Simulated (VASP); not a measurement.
# EuSb (Pm-3m) in VASP: notebook

Aim: see how the results for EuSb move with the level of theory and the settings. Levels: PBE, PBEsol. Tasks: single point.

Everything below comes from runs of VASP 6.6.1. Logs are shortened: lines on timing, memory, paths and dates and some standing lists are left out, and cuts for length are marked.

**1. The cell of the first run**

Symmetry: Pm-3m, No. 221, cubic system. Conventional cell: a = 3.937 Å, b = 3.937 Å, c = 3.937 Å, α = 90.00°, β = 90.00°, γ = 90.00°. Eu (site symmetry m-3m) has 8 Sb at 3.41 Å and 6 Eu at 3.94 Å within 4.5 Å. Sb (site symmetry m-3m) has 8 Eu at 3.41 Å and 6 Sb at 3.94 Å within 4.5 Å.

**2. Single point, PBE, collinear spin, antiferromagnetic start**

INCAR

```
PREC     = Accurate       # precision mode
ENCUT    = 520            # plane-wave cutoff, eV
EDIFF    = 1E-7           # SCF threshold, eV
ISMEAR   = 0              # smearing method
SIGMA    = 0.05           # smearing width, eV
LREAL    = False          # projectors in reciprocal space
LASPH    = True           # aspherical terms in the spheres
NELM     = 150            # most SCF steps
ALGO     = Normal         # electronic algorithm
ISIF     = 2              # what is computed and relaxed
LWAVE    = False          # write WAVECAR
LCHARG   = False          # write CHGCAR
ISPIN    = 2              # spin polarisation
MAGMOM   = 6 -6 0 0       # initial moments
LORBIT   = 11             # projections on sites
LMAXMIX  = 6              # l up to which the mixer works
GGA      = PE             # functional
NBANDS   = 34             # bands
```

KPOINTS

```
Automatic mesh
0
Gamma
  10 10 5
```

POSCAR

```
EuSb
1.0
    3.9368129865      0.0000000000      3.9368129865
    0.0000000000      3.9368129865      3.9368129865
    0.0000000000      0.0000000000      7.8736259730
Eu Sb
2 2
Direct
    0.0000000000      0.0000000000      0.0000000000
    0.0000000000      0.0000000000      0.5000000000
    0.5000000000      0.5000000000      0.7500000000
    0.5000000000      0.5000000000      0.2500000000
```

Potentials or basis: VASP PAW PBE potentials, release 64 (Eu, Sb).

Command:

```bash
$ cat potpaw_PBE.64/Eu/POTCAR potpaw_PBE.64/Sb/POTCAR > POTCAR
$ mpirun -np 1 vasp_std > vasp.out
```

OUTCAR:

```text
PREC = Accurate
   ENCUT = 520
   EDIFF = 1E-7
   ISMEAR = 0
   LREAL = False
   LASPH = True
   NELM = 150
   ISIF = 2
   ISPIN = 2
   LORBIT = 11
   GGA = PE

 ion  position               nearest neighbor table
   1  0.000  0.000  0.000-   3 3.41   4 3.41   3 3.41   4 3.41   3 3.41   4 3.41   3 3.41   4 3.41

   2  0.000  0.000  0.500-   4 3.41   3 3.41   3 3.41   4 3.41   3 3.41   4 3.41   4 3.41   3 3.41

   3  0.500  0.500  0.750-   2 3.41   1 3.41   1 3.41   2 3.41   1 3.41   2 3.41   2 3.41   1 3.41

   4  0.500  0.500  0.250-   1 3.41   2 3.41   1 3.41   2 3.41   1 3.41   2 3.41   1 3.41   2 3.41

  LATTYP: Found a face centered cubic cell.
 ALAT       =     7.8736259730

  Lattice vectors:

 A1 = (   3.9368129865,  -3.9368129865,   0.0000000000)
 A2 = (   3.9368129865,   0.0000000000,   3.9368129865)
 A3 = (   0.0000000000,  -3.9368129865,   3.9368129865)

Analysis of symmetry for initial positions (statically):
=====================================================================
 Subroutine PRICEL returns following result:

  LATTYP: Found a simple cubic cell.
 ALAT       =     3.9368129865
[... 12 lines left out ...]
 Subroutine GETGRP returns: Found 48 space group operations
 (whereof 48 operations were pure point group operations)
 out of a pool of 48 trial point group operations.

The static configuration has the point symmetry O_h .

Analysis of symmetry for dynamics (positions and initial velocities):
=====================================================================
 Subroutine PRICEL returns following result:

  LATTYP: Found a simple cubic cell.
 ALAT       =     3.9368129865
[... 12 lines left out ...]
 Subroutine GETGRP returns: Found 48 space group operations
 (whereof 48 operations were pure point group operations)
 out of a pool of 48 trial point group operations.

The dynamic configuration has the point symmetry O_h .

Analysis of structural, dynamic, and magnetic symmetry:
=====================================================================
 Subroutine PRICEL returns following result:

  LATTYP: Found a simple cubic cell.
 ALAT       =     3.9368129865
[... 12 lines left out ...]
 Subroutine GETGRP returns: Found 48 space group operations
 (whereof 48 operations were pure point group operations)
 out of a pool of 48 trial point group operations.

The overall configuration has the point symmetry O_h .

 Subroutine INISYM returns: Found 48 space group operations
 (whereof 48 operations are pure point group operations),
 and found     2 'primitive' translations

----------------------------------------------------------------------------------------

                                     Primitive cell

  volume of cell :      61.0147

  direct lattice vectors                    reciprocal lattice vectors
     0.000000000 -3.936812987  0.000000000     0.000000000 -0.254012574  0.000000000
     3.936812987  0.000000000  0.000000000     0.254012574  0.000000000  0.000000000
     0.000000000  0.000000000  3.936812987     0.000000000  0.000000000  0.254012574

  length of vectors
     3.936812987  3.936812987  3.936812987     0.254012574  0.254012574  0.254012574

  position of ions in fractional coordinates (direct lattice)
     0.000000000  0.000000000  0.000000000
     0.500000000  0.500000000  0.500000000

  ion indices of the primitive-cell ions
   primitive index   ion index
                 1           1
                 2           3

----------------------------------------------------------------------------------------

 KPOINTS: Automatic mesh

Automatic generation of k-mesh.
 Grid dimensions read from file:
 generate k-points for:   10   10    5

 Generating k-lattice:

  Cartesian coordinates                     Fractional coordinates (reciprocal lattice)
     0.025401257  0.000000000  0.000000000     0.100000000  0.000000000  0.000000000
     0.000000000  0.025401257  0.000000000     0.000000000  0.100000000  0.000000000
    -0.025401257 -0.025401257  0.025401257     0.000000000  0.000000000  0.200000000

  Length of vectors
     0.025401257  0.025401257  0.043996268

  Shift w.r.t. Gamma in fractional coordinates (k-lattice)
     0.000000000  0.000000000  0.000000000

 Subroutine IBZKPT returns following result:
 ===========================================

 Found     28 irreducible k-points:

 Following reciprocal coordinates:
            Coordinates               Weight
  0.000000  0.000000  0.000000      1.000000
  0.100000  0.000000  0.000000      6.000000
  0.200000  0.000000  0.000000      6.000000
  0.300000  0.000000  0.000000      6.000000
  0.400000  0.000000  0.000000      6.000000
  0.500000  0.000000  0.000000      3.000000
[... 16 lines left out ...]
  0.300000  0.300000  0.200000     24.000000
  0.400000  0.300000  0.200000     48.000000
 [... further k-points ...]
   k-points           NKPTS =     28   k-points in BZ     NKDIM =     28   number of bands    NBANDS=     34
   number of dos      NEDOS =    301   number of ions     NIONS =      4
   total plane-waves  NPLWV = 105840
   dimension x,y,z NGX =    42 NGY =   42 NGZ =   60
   dimension x,y,z NGXF=    84 NGYF=   84 NGZF=  120
   ions per type =               2   2
   NGX,Y,Z   is equivalent  to a cutoff of  12.54, 12.54, 12.67 a.u.
   NGXF,Y,Z  is equivalent  to a cutoff of  25.08, 25.08, 25.34 a.u.
 SYSTEM =  unknown system
   PREC   = accura    normal or accurate (medium, high low for compatibility)
   ISTART =      0    job   : 0-new  1-cont  2-samecut
   ICHARG =      2    charge: 1-file 2-atom 10-const
   ISPIN  =      2    spin polarized calculation?
   LNONCOLLINEAR =      F non collinear calculations
   LSORBIT =      F    spin-orbit coupling
   LASPH  =      T    aspherical Exc in radial PAW
   ENCUT  =  520.0 eV  38.22 Ry    6.18 a.u.  10.35 10.35 14.64*2*pi/ulx,y,z
   NELM   =    150;   NELMIN=  2; NELMDL= -5     # of ELM steps
   EDIFF  = 0.1E-06   stopping-criterion for ELM
   LREAL  =      F    real-space projection
   EDIFFG = 0.1E-05   stopping-criterion for IOM
   NSW    =      0    number of steps for IOM
   IBRION =     -1    ionic relax: 0-MD 1-quasi-New 2-CG
   NFREE  =      0    steps in history (QN), initial steepest desc. (CG)
   ISIF   =      2    stress and relaxation
   ISYM   =      2    0-nonsym 1-usesym 2-fastsym
   POTIM  = 0.5000    time-step for ionic-motion
   TEBEG  =    0.0;   TEEND  =   0.0 temperature during run
   PSTRESS=    0.0 pullay stress
   NELECT =      44.0000    total number of electrons
   NUPDOWN=      -1.0000    fix difference up-down
   EMIN   =  10.00;   EMAX   =-10.00  energy-range for DOS
   EFERMI =   0.00;   METHOD = LEGACY
   ISMEAR =     0;   SIGMA  =   0.05  broadening in eV -4-tet -1-fermi 0-gaus
   EFERMI_NEDOS =   21; number of points for ismear=-14 and -15
   IALGO  =     38    algorithm
   IMIX   =      4    mixing-type and parameters
     AMIX     =   0.40;   BMIX     =  1.00
     AMIX_MAG =   1.60;   BMIX_MAG =  1.00
  volume/ion in A,a.u.               =      30.51       205.87
  Fermi-wavevector in a.u.,A,eV,Ry     =   1.165210  2.201928 18.472831  1.357715
  Thomas-Fermi vector in A             =   2.301739
   LORBIT       =     11    0 simple, 1 ext, 2 COOP (PROOUT), +10 PAW based schemes
   GGA     = PE    functional components
   LHFCALC =     F    Hartree Fock is set to
   AEXX    =    0.0000 exact exchange contribution
   IVDW    =     0    specifies the selected vdW correction
   LEPSILON=     F    determine dielectric tensor
   LRPA    =     F    only Hartree local field effects (RPA)
 spin polarized calculation
 Gauss-broadening in eV      SIGMA  =   0.05
  energy-cutoff  :      520.00
  volume of cell :      122.03
 maximum number of plane-waves:      3306
 NGX is ok and might be reduce to    42

 number of electron      44.0000008 magnetization       0.0000000

 number of electron      44.0000008 magnetization      -0.0000000

 Free energy of the ion-electron system (eV)
  ---------------------------------------------------
  ext. energy  EPLUGINS =         0.00000000
  ---------------------------------------------------
  free energy    TOTEN  =       -34.68449586 eV

  energy without entropy =      -34.67957871  energy(sigma->0) =      -34.68203729

 E-fermi :   5.0128     XC(G=0):  -9.8856

 val. band max:        4.9942107444   @ k =   0.4000   0.1000   0.0000
 cond. band min:       5.0536434782   @ k =   0.4000   0.0000   0.2000
 fundamental gap:      0.0594327338
 Fermi energy:         5.0128499357

 spin component 1

 k-point     1 :       0.0000    0.0000    0.0000
  band No.  band energies     occupation
      1     -36.3770      1.00000
      2     -33.3142      1.00000
      3     -15.1394      1.00000
      4     -15.1394      1.00000
      5     -15.1394      1.00000
      6     -12.9244      1.00000
[... 877 lines left out ...]
     33       9.4536      0.00000
     34       9.4644      0.00000

 [... further k-points ...]

 spin component 2

 k-point     1 :       0.0000    0.0000    0.0000
  band No.  band energies     occupation
      1     -36.3770      1.00000
      2     -33.3142      1.00000
      3     -15.1394      1.00000
      4     -15.1394      1.00000
      5     -15.1394      1.00000
      6     -12.9244      1.00000
[... 877 lines left out ...]
     33       9.4193      0.00000
     34       9.4622      0.00000

 [... further k-points ...]
[... 5 lines left out ...]
  --------------------------------------------------------------------------------------
  -------------------------------------------------------------------------------------
  Total       -0.0704297     -0.0704297     -0.0704297      0.0000000      0.0000000     -0.0000000
  in kB       -0.9247031     -0.9247031     -0.9247031      0.0000000      0.0000000     -0.0000000
  external PRESSURE =      -0.9247031 kB  Pullay stress =       0.0000000 kB

 VOLUME and BASIS-vectors are now :
 -----------------------------------------------------------------------------
  energy-cutoff  :      520.00
  volume of cell :      122.03
      direct lattice vectors                 reciprocal lattice vectors
     3.936812987  0.000000000  3.936812987     0.254012574  0.000000000  0.000000000
     0.000000000  3.936812987  3.936812987     0.000000000  0.254012574  0.000000000
     0.000000000  0.000000000  7.873625973    -0.127006287 -0.127006287  0.127006287

 POSITION                                       TOTAL-FORCE (eV/Angst)
 -----------------------------------------------------------------------------------
      0.00000      0.00000      0.00000         0.000000      0.000000      0.000000
      0.00000      0.00000      3.93681        -0.000000     -0.000000     -0.000000
      1.96841      1.96841      9.84203        -0.000000      0.000000      0.000000
      1.96841      1.96841      5.90522         0.000000      0.000000      0.000000
 -----------------------------------------------------------------------------------
    total drift:                               -0.000000     -0.000000      0.000000

  FREE ENERGIE OF THE ION-ELECTRON SYSTEM (eV)
  ---------------------------------------------------
  free  energy   TOTEN  =       -34.6844958626 eV

  energy  without entropy=      -34.6795787080  energy(sigma->0) =      -34.68203729

 total charge

# of ion       s       p       d       f       tot
--------------------------------------------------
    1        2.041   5.739   0.336   6.602  14.718
    2        2.041   5.739   0.336   6.602  14.718
    3        1.152   1.300   0.014   0.000   2.466
    4        1.152   1.300   0.014   0.000   2.466
--------------------------------------------------
tot          6.385  14.077   0.701  13.204  34.367

 magnetization (x)

# of ion       s       p       d       f       tot
--------------------------------------------------
    1       -0.007  -0.109   0.082   6.573   6.539
    2        0.007   0.109  -0.082  -6.573  -6.539
    3        0.000   0.000   0.000   0.000   0.000
    4        0.000   0.000   0.000   0.000   0.000
--------------------------------------------------
tot          0.000   0.000   0.000   0.000   0.000
```

Run time: 6.7 min. Hardware: 1 thread of Intel Xeon 6975P-C (Granite Rapids), shared host; peak memory 0.5 GiB.

Results:

| Property | Result |
| --- | --- |
| Free energy | -34.6845 eV |
| Pressure | -0.1 GPa |
| Band gap on the k mesh | zero (filled and empty bands overlap) |
| Net moment | 0.00 μB per cell |
| Site moments | Eu +6.54, -6.54; Sb +0.00 μB |
| Valence electrons inside the program's atomic spheres | Eu 14.72; Sb 2.47 |

Caveat: the antiferromagnetic order is the one typed at the start, and another may lie lower; spin-orbit coupling is left out, which moves the levels of the heavy elements; semilocal functionals describe open f shells poorly, which spoils levels, moments and volumes. The state reached can hang on the start; a lower one may exist.

**3. Single point, PBEsol, collinear spin, antiferromagnetic start**

This run uses another cell than the first one, of 30.43 Å³/atom.

INCAR

```
SYSTEM = EuSb
  PREC = Accurate
  ENCUT = 520
  EDIFF = 1E-6
  ISMEAR = 0
  SIGMA = 0.05
  LREAL = .FALSE.
  LASPH = .TRUE.
  NELM = 150
  ALGO = Normal
  ISIF = 2
  LWAVE = .FALSE.
  LCHARG = .FALSE.
  ISPIN = 2
  MAGMOM = 7.49 -7.49 0 0
  LORBIT = 11
  LMAXMIX = 6
  GGA = PS
  NBANDS = 34
```

KPOINTS

```
Automatic mesh
0
G
  10 10 5
  0 0 0
```

POSCAR

```
EuSb
1.0
    3.9336725339      0.0000000000      0.0000000000
    0.0000000000      3.9336725339      0.0000000000
    0.0000000000      0.0000000000      7.8673450679
Eu Sb
2 2
Direct
    0.0000000000      0.0000000000      0.0000000000
    0.0000000000      0.0000000000      0.5000000000
    0.5000000000      0.5000000000      0.2500000000
    0.5000000000      0.5000000000      0.7500000000
```

Potentials or basis: VASP PAW PBE potentials, release 64 (Eu, Sb).

Command:

```bash
$ cat potpaw_PBE.64/Eu/POTCAR potpaw_PBE.64/Sb/POTCAR > POTCAR
$ mpirun -np 1 vasp_std > vasp.out
```

Run time: 18 min. Hardware: 1 thread of Oxide Virtual Turin-like, shared host; peak memory 0.52 GiB.

It converged, with:

| Quantity | Value |
| --- | --- |
| Free energy | -36.1766 eV |
| Pressure | -2.8 GPa |
| Band gap on the k mesh | zero (filled and empty bands overlap) |
| Net moment | 0.00 μB per cell |
| Site moments | Eu +6.56, -6.56; Sb +0.00 μB |
| Valence electrons inside the program's atomic spheres | Eu 14.68; Sb 2.46 |

Levels at points of the mesh, in eV from the Fermi level:
Spin up:
```csv
k point,band 20,band 21,band 22,band 23,band 24,band 25
"(0.00, 0.00, 0.00)",-0.24,0.10,0.23,0.73,0.75,0.75
"(0.50, 0.00, 0.00)",-0.30,-0.24,-0.23,-0.03,1.15,1.69
"(0.50, 0.50, 0.00)",-0.35,-0.35,-0.33,-0.01,1.70,2.71
```
Spin down:
| k point | band 20 | band 21 | band 22 | band 23 | band 24 | band 25 |
| --- | --- | --- | --- | --- | --- | --- |
| (0.00, 0.00, 0.00) | -0.24 | 0.10 | 0.23 | 0.73 | 0.75 | 0.75 |
| (0.50, 0.00, 0.00) | -0.30 | -0.24 | -0.23 | -0.03 | 1.15 | 1.69 |
| (0.50, 0.50, 0.00) | -0.35 | -0.35 | -0.33 | -0.01 | 1.70 | 2.71 |

Caveat: the antiferromagnetic order is the one typed at the start, and another may lie lower; the PAW data sets were made with another functional, which shifts forces and pressure a little; spin-orbit coupling is left out, which moves the levels of the heavy elements; semilocal functionals describe open f shells poorly, which spoils levels, moments and volumes. The state reached can hang on the start; a lower one may exist.

The gap in the log of VASP goes by the Fermi energy; the results here count the filled bands.